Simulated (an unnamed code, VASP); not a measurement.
**BeSnSb2 in VASP and in the unnamed code**

The input INCAR:

```
SYSTEM = BeSnSb2
ALGO = Normal
EDIFF = 1E-7
ENCUT = 520
GGA = PE
ISIF = 2
ISMEAR = -1
LASPH = .True.
LCHARG = .True.
LELF = .True.
LREAL = .False.
LVHAR = .True.
LWAVE = .False.
NBANDS = 21
NELM = 100
PREC = Accurate
SIGMA = 0.02
```

Contents of KPOINTS:

```
k-points
0
Gamma
  12 12 4
  0 0 0
```

The input POSCAR:

```
BeSnSb2
1.0
    4.2762319274      0.0000000000      0.0000000000
   -2.1381159637      3.7033254816      0.0000000000
    0.0000000000      0.0000000000      7.1630085415
Be Sn Sb
1 1 2
Direct
    0.3333333333      0.6666666667     -0.0240960657
    0.6666666667      0.3333333333      0.5247372239
    0.3333333333      0.6666666667      0.3341820265
    0.6666666667      0.3333333333      0.9151768153
```

Input for the unnamed code:

```yaml
crystal:
  lattice:
    - [4.2762319274, 0.0, 0.0]
    - [-2.1381159637, 3.7033254816, 0.0]
    - [0.0, 0.0, 7.1630085415]
  atoms:
    - { symbol: Be, position: [0.3333333333, 0.6666666667, -0.0240960657] }
    - { symbol: Sn, position: [0.6666666667, 0.3333333333, 0.5247372239] }
    - { symbol: Sb, position: [0.3333333333, 0.6666666667, 0.3341820265] }
    - { symbol: Sb, position: [0.6666666667, 0.3333333333, 0.9151768153] }
kpoints:
  mp_grid: { grid: [12, 12, 4] }
  band_path:
    path:
      - [0.0, 0.0, 0.0]
      - [0.5, 0.0, 0.0]
      - [0.3333333333, 0.3333333333, 0.0]
      - [0.0, 0.0, 0.5]
      - [0.5, 0.0, 0.5]
      - [0.3333333333, 0.3333333333, 0.5]
      - [0.0, 0.3333333333, 0.25]
    npoints: 1
hamiltonian:
  xc: pbe
scf:
  occupations: { method: fermi_dirac, width: 0.02 }
  n_extra_bands: 5
output:
  forces: true
  stress: true
  eigenvalues: true
```

Alike in both runs: task single point; functional PBE; k mesh 12 × 12 × 4; occupations fermi-dirac, width 0.02 eV; no spin polarisation.

|  | VASP | unnamed code |
| --- | --- | --- |
| version | VASP 6.6.1 | unnamed code |
| potentials or method | VASP PAW PBE potentials, release 64 (Be, Sn_d, Sb) | plane waves, PAW |
| plane-wave cutoff (eV) | 520 | 420 |
| valence electrons in the cell | 26 | 46 |

```tsv
	VASP	unnamed code	unnamed code less VASP
pressure (GPa)	1.0	1.0	-0.08
traceless stress, the component that is largest in VASP (GPa)	0.22	0.22	+0.008
rms of the force components (eV/Å)	0.111	0.105	-0.0061
```

Atom by atom the forces differ by 0.007 eV/Å (rms over components). VASP's potentials hold 26 valence electrons a cell and the unnamed code's 46, so a difference there can come from the potentials and not from the codes.

Neither program's run includes spin-orbit coupling.
